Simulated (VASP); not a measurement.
The system is FeSi2.

```
CELL_PARAMETERS angstrom
2.68400 0.00000 0.00000
0.00000 2.68400 0.00000
0.00000 0.00000 5.12800
ATOMIC_POSITIONS crystal
Fe 0.00000 0.00000 0.00000
Si 0.50000 0.50000 0.27000
Si 0.50000 0.50000 0.73000
```

```yaml
Program: VASP 6.6.1
Task: relaxation of cell and atoms
Functional: LDA
Potentials_or_basis: VASP PAW LDA potentials, release 64 (Fe, Si)
Cutoff: 600 eV
k_mesh: 16 × 16 × 8
Occupations: gaussian, width 0.1 eV
Spin: no spin polarisation
```

At the start: pressure -5.4 GPa; volume 12.31 Å³/atom.

Question: Where does the relaxation end?

Answer: Over 15 steps the energy falls by 6.5 meV/atom and the volume is 11.97 Å³/atom (-2.8 %); space group P4/mmm (No. 123, to 0.1 Å) before and after.

The path:
```tsv
step	energy change (eV)	largest force (eV/Å)	pressure (GPa)	volume (Å³)
1	0.0000	0.1157	-5.43	36.94
2	0.0101	0.1979	7.73	34.76
3	-0.0185	0.1622	0.04	35.95
4	-0.0185	0.1627	0.17	35.93
5	-0.0192	0.0749	0.03	35.91
6	-0.0193	0.0011	0.02	35.92
7	-0.0194	0.0001	-0.10	35.92
8	-0.0194	0.0013	0.21	35.92
9	-0.0194	0.0004	-0.20	35.92
10	-0.0193	0.0050	0.18	35.87
11	-0.0194	0.0007	-0.01	35.91
12	-0.0194	0.0016	-0.17	35.91
13	-0.0194	0.0003	0.08	35.91
14	-0.0194	0.0010	-0.05	35.91
15	-0.0194	0.0008	0.00	35.91
```

Final structure:
```
CELL_PARAMETERS angstrom
2.66116 0.00000 0.00000
0.00000 2.66116 0.00000
0.00000 0.00000 5.07120
ATOMIC_POSITIONS crystal
Fe 0.00000 0.00000 0.00000
Si 0.50000 0.50000 0.27152
Si 0.50000 0.50000 0.72848
```

Caveat: the run has no spin polarisation.

Timing: the LDA cell relaxation behind this (3 atoms in its input) needed 7.6 min on one MPI rank of Intel Xeon Platinum 8259CL (Skylake/Cascade Lake). Command: `mpirun -np 1 vasp_std > vasp.out`. The host was shared with other jobs, which can slow a run.
